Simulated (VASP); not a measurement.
Set up this calculation in VASP 6.6.1, as the native input.

```yaml
Task: single point
Functional: PBE
Potentials_or_basis: VASP PAW PBE potentials, release 64 (Sr_sv, Ti_sv, O)
Cutoff: 600 eV
k_mesh: 10 × 10 × 10
Occupations: gaussian, width 0.02 eV
Spin: no spin polarisation
Dipole_correction: no
Further_INCAR_settings: ALGO = Normal; EDIFF = 1e-06; NBANDS = 28
```

The structure of SrTiO3 lies in POSCAR:

```
SrTiO3
1.0
    3.9052800000      0.0000000000      0.0000000000
    0.0000000000      3.9052800000      0.0000000000
    0.0000000000      0.0000000000      3.9052800000
Sr Ti O
1 1 3
Direct
    0.5000000000      0.5000000000      0.5000000000
    0.0000000000      0.0000000000      0.0000000000
    0.5000000000      0.0000000000      0.0000000000
    0.0000000000      0.5000000000      0.0000000000
    0.0000000000      0.0000000000      0.5000000000
```

The input as run:

INCAR

```
ALGO = Normal ; EDIFF = 1E-6
ENCUT = 600 ; GGA = PE
GGA_COMPAT = False ; ISIF = 2
ISMEAR = 0 ; LASPH = True
LCHARG = False ; LREAL = False
LWAVE = False ; NBANDS = 28
NELM = 120 ; PREC = Accurate
SIGMA = 0.02
```

KPOINTS

```
k-points
0
Gamma
  10 10 10
```

Potentials or basis: VASP PAW PBE potentials, release 64 (Sr_sv, Ti_sv, O).

Launch:

```console
$ cat potpaw_PBE.64/Sr_sv/POTCAR potpaw_PBE.64/Ti_sv/POTCAR potpaw_PBE.64/O/POTCAR > POTCAR
$ mpirun -np 1 vasp_std > vasp.out
```

Results of the run:

```
Pressure               : 4.8 GPa
Band gap on the k mesh : 1.86 eV (least direct gap 2.21 eV)
```

Caveat: the cell stands under pressure.

Run time: 84 s on 1 thread of Intel(R) Xeon(R) Processor (Emerald Rapids) (shared host), peak memory 0.26 GiB.
